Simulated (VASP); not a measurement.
A run of VASP 6.6.1 is set up as follows.

Contents of POSCAR:

```
SiC
1.0
    0.0000000000      2.1780497436      2.1780497436
    2.1780497436      0.0000000000      2.1780497436
    2.1780497436      2.1780497436      0.0000000000
Si C
1 1
Direct
    0.2500000000      0.2500000000      0.2500000000
    0.0000000000      0.0000000000      0.0000000000
```

File INCAR.step1:

```
PREC = Accurate
ENCUT = 500
EDIFF = 1E-8
ISMEAR = 0
SIGMA = 0.01
LREAL = F
LASPH = T
NELM = 80
ALGO = Normal
LWAVE = T
LCHARG = F
GGA = PE
```

File INCAR.step2:

```
PREC = Accurate
ENCUT = 500
EDIFF = 1E-8
ISMEAR = 0
SIGMA = 0.01
LREAL = F
LASPH = T
NELM = 1
ALGO = Exact
LWAVE = T
LCHARG = F
GGA = PE
NBANDS = 37
LOPTICS = T
ISTART = 1
```

File INCAR.step3:

```
PREC = Accurate
ENCUT = 500
EDIFF = 1E-8
ISMEAR = 0
SIGMA = 0.01
LREAL = F
LASPH = T
ALGO = EVGW0
LWAVE = F
LCHARG = F
GGA = PE
NELMGW = 1
NBANDS = 37
ENCUTGW = 80.0
NOMEGA = 96
PRECFOCK = Fast
ISTART = 1
NBANDSGW = 12
OMEGAMAX = 30
```

KPOINTS

```
regular mesh
0
Gamma
  10 10 10
```

Potentials or basis: VASP PAW PBE potentials, release 64 (Si_GW, C_GW).

Run with:

```sh
$ cat potpaw_PBE.64/Si_GW/POTCAR potpaw_PBE.64/C_GW/POTCAR > POTCAR
$ cp INCAR.step1 INCAR
$ mpirun -np 1 vasp_std > vasp.out
$ cp INCAR.step2 INCAR
$ mpirun -np 1 vasp_std > vasp.out
$ cp INCAR.step3 INCAR
$ mpirun -np 1 vasp_std > vasp.out
```

Problem. Predict the quasiparticle gap.

Solution. 1.93 eV.

Problem. What does it give for the least direct quasiparticle gap?

Solution. 5.45 eV.

Problem. What does it give for the band gap of the starting levels on the mesh?

Solution. 1.36 eV.

Caveat: bands, screening cutoff and mesh are small and nothing is extrapolated, so the quasiparticle values aren't converged.

Run time: the VASP run behind this (2 atoms in its input) took 16 min of wall time on one MPI rank of Intel Xeon 8259CL. The host was shared with other jobs.
